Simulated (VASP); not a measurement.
# TiGe4 in VASP: a series of runs

Runs on TiGe4. Level: PBE. Tasks: single point.

Program: VASP 6.6.1. These are calculated values, not measurements. Logs are shortened: lines on timing, memory, paths and dates and some standing lists are left out, and cuts for length are marked.

### Step 1. The cell of the first run

The typed cell holds 5 atoms: a = 3.525 Å, b = 3.525 Å, c = 7.782 Å, α = 90.00°, β = 90.00°, γ = 90.04°.

The cell was generated, and may not be a known phase.

### Step 2. Single point, PBE

INCAR

```
ALGO = Normal
EDIFF = 1E-6
ENCUT = 520
GGA = PE
ISIF = 2
ISMEAR = 0
LASPH = T
LCHARG = T
LELF = T
LREAL = F
LVHAR = T
LWAVE = F
NBANDS = 42
NELM = 60
PREC = Accurate
SIGMA = 0.1
```

KPOINTS

```
k-points
0
Gamma
  6 6 2
```

POSCAR

```
TiGe4
1.0
    2.4917699520     -2.4933771094      0.0000000000
    2.4917699520      2.4933771094      0.0000000000
    0.0000000000      0.0000000000      7.7816773161
Ti Ge
1 4
Direct
    0.0000000000      0.0000000000      0.5000000000
    0.0000000000      0.0000000000      0.0000000000
    0.5000000000      0.5000000000      0.3337258345
    0.5000000000      0.5000000000      0.6662741655
    0.5000000000      0.5000000000      0.0000000000
```

Potentials or basis: VASP PAW PBE potentials, release 64 (Ti_sv, Ge_d).

On the command line:

```bash
cat potpaw_PBE.64/Ti_sv/POTCAR potpaw_PBE.64/Ge_d/POTCAR > POTCAR
mpirun -np 1 vasp_std > vasp.out
```

OUTCAR:

```text
EDIFF = 1E-6
   ENCUT = 520
   GGA = PE
   ISIF = 2
   ISMEAR = 0
   LASPH = T
   LREAL = F
   NELM = 60
   PREC = Accurate

 ion  position               nearest neighbor table
   1  0.000  0.000  0.500-   3 2.81   4 2.81   3 2.81   4 2.81   3 2.81   4 2.81   3 2.81   4 2.81

   2  0.000  0.000  0.000-   5 2.49   5 2.49   5 2.49   5 2.49
   3  0.500  0.500  0.334-   4 2.59   5 2.60   1 2.81   1 2.81   1 2.81   1 2.81
   4  0.500  0.500  0.666-   3 2.59   5 2.60   1 2.81   1 2.81   1 2.81   1 2.81
   5  0.500  0.500  0.000-   2 2.49   2 2.49   2 2.49   2 2.49   4 2.60   3 2.60

  LATTYP: Found a base centered orthorhombic cell.
 ALAT       =     4.9835399040
 B/A-ratio  =     1.0006449863
 C/A-ratio  =     1.5614758718

  Lattice vectors:

 A1 = (   2.4917699520,  -2.4933771094,   0.0000000000)
 A2 = (   2.4917699520,   2.4933771094,   0.0000000000)
 A3 = (   0.0000000000,   0.0000000000,   7.7816773161)

Analysis of symmetry for initial positions (statically):
=====================================================================
 Subroutine PRICEL returns:
 Original cell was already a primitive cell.

 Routine SETGRP: Setting up the symmetry group for a
 base centered orthorhombic supercell.

 Subroutine GETGRP returns: Found  8 space group operations
 (whereof  8 operations were pure point group operations)
 out of a pool of  8 trial point group operations.

The static configuration has the point symmetry D_2h.

Analysis of symmetry for dynamics (positions and initial velocities):
=====================================================================
 Subroutine PRICEL returns:
 Original cell was already a primitive cell.

 Routine SETGRP: Setting up the symmetry group for a
 base centered orthorhombic supercell.

 Subroutine GETGRP returns: Found  8 space group operations
 (whereof  8 operations were pure point group operations)
 out of a pool of  8 trial point group operations.

The dynamic configuration has the point symmetry D_2h.

 Subroutine INISYM returns: Found  8 space group operations
 (whereof  8 operations are pure point group operations),
 and found     1 'primitive' translations

[... 98 lines left out ...]
   ENCUT  =  520.0 eV  38.22 Ry    6.18 a.u.   6.55  6.55 14.47*2*pi/ulx,y,z
   NELM   =     60;   NELMIN=  2; NELMDL= -5     # of ELM steps
   EDIFF  = 0.1E-05   stopping-criterion for ELM
   LREAL  =      F    real-space projection
   EDIFFG = 0.1E-04   stopping-criterion for IOM
   NSW    =      0    number of steps for IOM
   IBRION =     -1    ionic relax: 0-MD 1-quasi-New 2-CG
   NFREE  =      0    steps in history (QN), initial steepest desc. (CG)
   ISIF   =      2    stress and relaxation
   ISYM   =      2    0-nonsym 1-usesym 2-fastsym
   POTIM  = 0.5000    time-step for ionic-motion
   TEBEG  =    0.0;   TEEND  =   0.0 temperature during run
   PSTRESS=    0.0 pullay stress
   NELECT =      68.0000    total number of electrons
   NUPDOWN=      -1.0000    fix difference up-down
   EMIN   =  10.00;   EMAX   =-10.00  energy-range for DOS
   EFERMI =   0.00;   METHOD = LEGACY
   ISMEAR =     0;   SIGMA  =   0.10  broadening in eV -4-tet -1-fermi 0-gaus
   EFERMI_NEDOS =   21; number of points for ismear=-14 and -15
   IALGO  =     38    algorithm
   IMIX   =      4    mixing-type and parameters
     AMIX     =   0.40;   BMIX     =  1.00
     AMIX_MAG =   1.60;   BMIX_MAG =  1.00
  volume/ion in A,a.u.               =      19.34       130.50
  Fermi-wavevector in a.u.,A,eV,Ry     =   1.455833  2.751125 28.836846  2.119448
  Thomas-Fermi vector in A             =   2.572821
   LORBIT       =      0    0 simple, 1 ext, 2 COOP (PROOUT), +10 PAW based schemes
   GGA     = PE    functional components
   LHFCALC =     F    Hartree Fock is set to
   AEXX    =    0.0000 exact exchange contribution
   IVDW    =     0    specifies the selected vdW correction
   LEPSILON=     F    determine dielectric tensor
   LRPA    =     F    only Hartree local field effects (RPA)
 non-spin polarized calculation
 Gauss-broadening in eV      SIGMA  =   0.10
  energy-cutoff  :      520.00
  volume of cell :       96.69
 maximum number of plane-waves:      2653
 NGX is ok and might be reduce to    28

 number of electron      67.9999983 magnetization

 Free energy of the ion-electron system (eV)
  ---------------------------------------------------
  ext. energy  EPLUGINS =         0.00000000
  ---------------------------------------------------
  free energy    TOTEN  =       -25.05149590 eV

  energy without entropy =      -25.04166058  energy(sigma->0) =      -25.04657824

 E-fermi :   6.3639     XC(G=0): -10.9961

 val. band max:        6.3305214743   @ k =  -0.3333   0.1667   0.0000
 cond. band min:       6.4983545853   @ k =  -0.3333   0.3333   0.5000
 fundamental gap:      0.1678331110
 Fermi energy:         6.3638725860

 k-point     1 :       0.0000    0.0000    0.0000
  band No.  band energies     occupation
      1     -50.7634      2.00000
      2     -27.1097      2.00000
      3     -26.9534      2.00000
      4     -26.9529      2.00000
      5     -18.5819      2.00000
      6     -18.4296      2.00000
[... 1069 lines left out ...]
     41      10.1355      0.00000
     42      10.2208      0.00000

 [... further k-points ...]

------------------------ aborting loop because EDIFF is reached ----------------------------------------

  FORCE on cell =-STRESS in cart. coord.  units (eV):
  Direction    XX          YY          ZZ          XY          YZ          ZX
  --------------------------------------------------------------------------------------
  -------------------------------------------------------------------------------------
  Total        0.1643622      0.0803993      0.1737591      0.0000000      0.0000000      0.0000000
  in kB        2.7234122      1.3321832      2.8791144      0.0000000      0.0000000      0.0000000
  external PRESSURE =       2.3115700 kB  Pullay stress =       0.0000000 kB

 VOLUME and BASIS-vectors are now :
 -----------------------------------------------------------------------------
  energy-cutoff  :      520.00
  volume of cell :       96.69
      direct lattice vectors                 reciprocal lattice vectors
     2.491769952 -2.493377109  0.000000000     0.200660578 -0.200531239  0.000000000
     2.491769952  2.493377109  0.000000000     0.200660578  0.200531239  0.000000000
     0.000000000  0.000000000  7.781677316     0.000000000  0.000000000  0.128506999

 POSITION                                       TOTAL-FORCE (eV/Angst)
 -----------------------------------------------------------------------------------
      0.00000      0.00000      3.89084         0.000000      0.000000      0.000000
      0.00000      0.00000      0.00000         0.000000      0.000000      0.000000
      2.49177      0.00000      2.59695        -0.000000      0.000000     -0.029340
      2.49177      0.00000      5.18473         0.000000      0.000000      0.029340
      2.49177      0.00000      0.00000         0.000000     -0.000000      0.000000
 -----------------------------------------------------------------------------------
    total drift:                                0.000000      0.000000     -0.000000

  FREE ENERGIE OF THE ION-ELECTRON SYSTEM (eV)
  ---------------------------------------------------
  free  energy   TOTEN  =       -25.0514959006 eV

  energy  without entropy=      -25.0416605798  energy(sigma->0) =      -25.04657824
```

stdout:

```text
POSCAR found type information on POSCAR TiGe
 POSCAR found :  2 types and       5 ions
 scaLAPACK will be used
 LDA part: xc-table for (Slater+PW92), standard interpolation
 POSCAR, INCAR and KPOINTS ok, starting setup
 FFT: planning ... GRIDC
 FFT: planning ... GRID_SOFT
 FFT: planning ... GRID
 WAVECAR not read
 entering main loop
```

Run time: 63 s. Hardware: 1 thread of Intel Xeon 6975P-C (Granite Rapids), shared host; peak memory 0.25 GiB.

What came out:

```
Free energy            : -25.0515 eV
Pressure               : 0.2 GPa
Largest force          : 0.029 eV/Å
Band gap on the k mesh : zero (bands 34 and 35 overlap by 2.87 eV)
```

Forces on the atoms (eV/Å):
```
Ti   0.000  0.000  0.000
Ge   0.000  0.000  0.000
Ge   0.000  0.000 -0.029
Ge   0.000  0.000  0.029
Ge   0.000  0.000  0.000
```

Stress tensor (GPa, compression positive):
```
0.27 0.00 0.00
0.00 0.13 0.00
0.00 0.00 0.29
```

Caveat: the k points lie up to 0.40 Å⁻¹ apart, too coarse for converged energies and pressures of a metal.

### Step 3. Single point, PBE

This run uses another cell than the first one, of 19.52 Å³/atom.

INCAR

```
SYSTEM = TiGe4
  ALGO = Normal
  EDIFF = 1E-7
  ENCUT = 520
  GGA = PE
  ISIF = 2
  ISMEAR = 0
  LASPH = .TRUE.
  LCHARG = .FALSE.
  LREAL = .FALSE.
  LWAVE = .FALSE.
  NBANDS = 42
  NELM = 80
  PREC = Accurate
  SIGMA = 0.1
```

KPOINTS

```
k-points
0
G
  10 10 6
  0 0 0
```

POSCAR

```
TiGe4
1.0
    3.5676230551      0.0000000000      0.0000000000
    0.0000000000      3.5676230551      0.0000000000
    0.0000000000      0.0000000000      7.6688908296
Ti Ge
1 4
Direct
    0.0000000000      0.0000000000      0.5000000000
    0.0000000000      0.0000000000      0.0000000000
    0.5000000000      0.5000000000      0.3348613603
    0.5000000000      0.5000000000      0.6651386397
    0.5000000000      0.5000000000      0.0000000000
```

Potentials or basis: VASP PAW PBE potentials, release 64 (Ti_sv, Ge_d).

On the command line:

```bash
cat potpaw_PBE.64/Ti_sv/POTCAR potpaw_PBE.64/Ge_d/POTCAR > POTCAR
mpirun -np 1 vasp_std > vasp.out
```

Run time: 4.1 min. Hardware: 1 thread of Intel Xeon 6975P-C (Granite Rapids), shared host; peak memory 0.39 GiB.

The run converged. Its results:

- Free energy: -25.0596 eV
- Pressure: 0.0 GPa
- Band gap on the k mesh: zero (bands 34 and 35 overlap by 2.75 eV)

Levels at points of the mesh, in eV from the Fermi level:
```csv
k point,band 32,band 33,band 34,band 35,band 36,band 37
"(0.00, 0.00, 0.00)",-1.22,-0.62,0.12,0.12,1.14,1.53
"(0.50, 0.00, 0.00)",-0.87,-0.14,0.32,0.95,1.65,1.89
"(0.50, 0.50, 0.00)",-2.37,-2.25,-2.25,0.25,0.54,0.74
"(0.00, 0.00, 0.50)",-0.61,0.34,0.34,0.70,1.09,1.09
"(0.50, 0.00, 0.50)",-0.94,-0.94,0.91,1.17,1.39,1.61
"(0.50, 0.50, 0.50)",-2.86,-2.86,-1.75,-1.75,-0.53,1.92
```

### Step 4. Single point, PBE, collinear spin

INCAR

```
SYSTEM = TiGe4
PREC = Accurate ; ENCUT = 500
EDIFF = 1E-6 ; ISMEAR = 0
SIGMA = 0.1 ; LREAL = .False.
LASPH = .True. ; NELM = 200
ALGO = Normal ; ISIF = 2
LWAVE = .False. ; LCHARG = .True.
ISPIN = 2 ; MAGMOM = 1 0 0 0 0
LORBIT = 11 ; LMAXMIX = 4
GGA = PE ; LELF = .True.
LVHAR = .True. ; NBANDS = 46
GGA_COMPAT = .False.
```

KPOINTS

```
regular mesh
0
Gamma
  6 6 2
  0 0 0
```

POSCAR

```
TiGe4
1.0
    3.5250314755      0.0000000000      0.0000000000
    0.0000000000      3.5250314755      0.0000000000
    0.0000000000      0.0000000000      7.7816773161
Ti Ge
1 4
Direct
    0.0000000000      0.0000000000      0.5000000000
    0.0000000000      0.0000000000      0.0000000000
    0.5000000000      0.5000000000      0.3337258345
    0.5000000000      0.5000000000      0.6662741655
    0.5000000000      0.5000000000      0.0000000000
```

On the command line:

```bash
cat potpaw_PBE.64/Ti_sv/POTCAR potpaw_PBE.64/Ge_d/POTCAR > POTCAR
mpirun -np 1 vasp_std > vasp.out
```

Wall time 3.5 min (1 thread of Oxide Virtual Turin-like, shared host); peak memory 0.27 GiB.

Results (log left out):

| Property | Result |
| --- | --- |
| Free energy | -25.0508 eV |
| Pressure | 0.1 GPa |
| Largest force | 0.029 eV/Å |
| Band gap on the k mesh | zero (filled and empty bands overlap) |
| Net moment | 0.00 μB per cell |
| Valence electrons inside the program's atomic spheres | Ti 10.13; Ge 12.34, 12.29, 12.44 (each value once) |

Forces in eV/Å, atoms in the order of the input:
```
Ti   0.000  0.000  0.000
Ge   0.000  0.000  0.000
Ge   0.000  0.000 -0.029
Ge   0.000  0.000  0.029
Ge   0.000  0.000  0.000
```

Stress tensor (GPa, compression positive):
```
0.07 0.00 0.00
0.00 0.07 0.00
0.00 0.00 0.16
```

Levels at points of the mesh, in eV from the Fermi level:
Spin up:
| k point | band 31 | band 32 | band 33 | band 34 | band 35 | band 36 | band 37 | band 38 |
| --- | --- | --- | --- | --- | --- | --- | --- | --- |
| (0.00, 0.00, 0.00) | -1.64 | -1.17 | -0.63 | 0.17 | 0.17 | 1.23 | 1.70 | 1.70 |
| (0.50, 0.00, 0.00) | -1.03 | -0.87 | -0.26 | 0.31 | 1.03 | 1.72 | 1.92 | 2.00 |
| (0.50, 0.50, 0.00) | -2.37 | -2.37 | -2.32 | -2.32 | 0.29 | 0.40 | 0.77 | 1.09 |
| (0.00, 0.00, 0.50) | -1.61 | -0.62 | 0.36 | 0.36 | 0.62 | 1.23 | 1.31 | 1.31 |
| (0.50, 0.00, 0.50) | -1.43 | -0.96 | -0.83 | 1.00 | 1.19 | 1.50 | 1.56 | 2.06 |
| (0.50, 0.50, 0.50) | -3.00 | -2.81 | -2.81 | -1.87 | -1.87 | -0.45 | 1.97 | 2.09 |
Spin down:
```tsv
k point	band 30	band 31	band 32	band 33	band 34	band 35	band 36	band 37	band 38	band 39
(0.00, 0.00, 0.00)	-1.64	-1.64	-1.17	-0.63	0.17	0.17	1.23	1.70	1.70	2.41
(0.50, 0.00, 0.00)	-2.98	-1.03	-0.87	-0.26	0.31	1.03	1.72	1.92	2.00	2.01
(0.50, 0.50, 0.00)	-5.58	-2.37	-2.37	-2.32	-2.32	0.29	0.40	0.77	1.09	2.09
(0.00, 0.00, 0.50)	-1.65	-1.61	-0.62	0.36	0.36	0.62	1.23	1.31	1.31	2.13
(0.50, 0.00, 0.50)	-3.55	-1.43	-0.96	-0.83	1.00	1.19	1.50	1.56	2.06	2.11
(0.50, 0.50, 0.50)	-4.00	-3.00	-2.81	-2.81	-1.87	-1.87	-0.45	1.97	2.09	2.99
```

Caveat: the k points lie up to 0.40 Å⁻¹ apart, too coarse for converged energies and pressures of a metal.

### Step 5. The runs side by side

| spin | cell | k mesh | cutoff (eV) | gap on the mesh (eV) | pressure (GPa) | largest force (eV/Å) |
| --- | --- | --- | --- | --- | --- | --- |
| off | a = 3.525, b = 3.525, c = 7.782 Å, 5 atoms, atomic positions A | 6 × 6 × 2 | 520 | none | 0.2 | 0.03 |
| off | a = 3.568, b = 3.568, c = 7.669 Å, 5 atoms, atomic positions B | 10 × 10 × 6 | 520 | none | 0.0 | - |
| collinear | a = 3.525, b = 3.525, c = 7.782 Å, 5 atoms, atomic positions A | 6 × 6 × 2 | 500 | none | 0.1 | 0.03 |

Alike in all rows: task single point; level PBE; potentials or basis VASP PAW PBE potentials, release 64 (Ti_sv, Ge_d); smearing gaussian 0.1 eV.

Caveats: some runs use coarse meshes.

Total energies depend on the potentials used, so only differences within one code and one set of settings carry meaning.

The gap in the log of VASP goes by the Fermi energy; the results here count the filled bands.